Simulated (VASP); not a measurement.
Wanted: the native input for a VASP 6.6.1 run.

* Task: single point
* Functional: PBE
* Potentials or basis: VASP PAW PBE potentials, release 64 (Tc_pv, Al)
* Cutoff: 520 eV
* k mesh: 4 × 4 × 1
* Occupations: gaussian, width 0.1 eV
* Spin: no spin polarisation
* Dipole correction: no
* Further INCAR settings: ALGO = Normal; EDIFF = 1e-06; NBANDS = 92

The structure of AlTc12 lies in POSCAR:

```
AlTc12
1.0
    5.4800000000      0.0000000000      0.0000000000
    2.7400000000      4.7458190000      0.0000000000
    0.0000000000      0.0000000000     15.3949600000
Tc Al
12 1
Direct
    0.0000000000      0.0000000000      0.0649563234
    0.5000000000      0.0000000000      0.0649563234
   -0.0000000527      0.5000001054      0.0649563234
    0.4999999473      0.5000001054      0.0649563234
   -0.1666668497      0.3334486629      0.2022334582
    0.3328171132      0.3336376714      0.2021151728
   -0.1664940836      0.8329133496      0.2021051695
    0.3332811427      0.8334588824      0.1993788227
    0.0110155064     -0.0062667792      0.3420926719
    0.4946767869     -0.0051521139      0.3422131009
   -0.0008482306      0.4993245634      0.3398808441
    0.4935353417      0.5112304114      0.3420809797
    0.6679660880      0.1682400867      0.4694214210
```

The input as run:

INCAR

```
SYSTEM = AlTc12
PREC = Accurate ; ENCUT = 520
EDIFF = 1E-6 ; ISMEAR = 0
SIGMA = 0.1 ; LREAL = .FALSE.
LASPH = .TRUE. ; NELM = 60
ALGO = Normal ; ISIF = 2
LWAVE = .FALSE. ; LCHARG = .FALSE.
GGA = PE ; NBANDS = 92
```

KPOINTS

```
Automatic mesh
0
G
  4 4 1
  0 0 0
```

Potentials or basis: VASP PAW PBE potentials, release 64 (Tc_pv, Al).

The run is started by

```sh
$ cat potpaw_PBE.64/Tc_pv/POTCAR potpaw_PBE.64/Al/POTCAR > POTCAR
$ mpirun -np 1 vasp_std > vasp.out
```

It gave:

| Property | Result |
| --- | --- |
| Largest force | 0.203 eV/Å |
| Band gap on the k mesh | zero (an odd number of electrons rules out a gap without spin polarisation) |

Caveat: there is no dipole correction, which matters where the two faces differ.

It took 24 min on 1 thread of Intel(R) Xeon(R) Platinum 8259CL CPU @ 2.50GHz (Skylake/Cascade Lake), with other jobs on the host, peak memory 0.62 GiB.
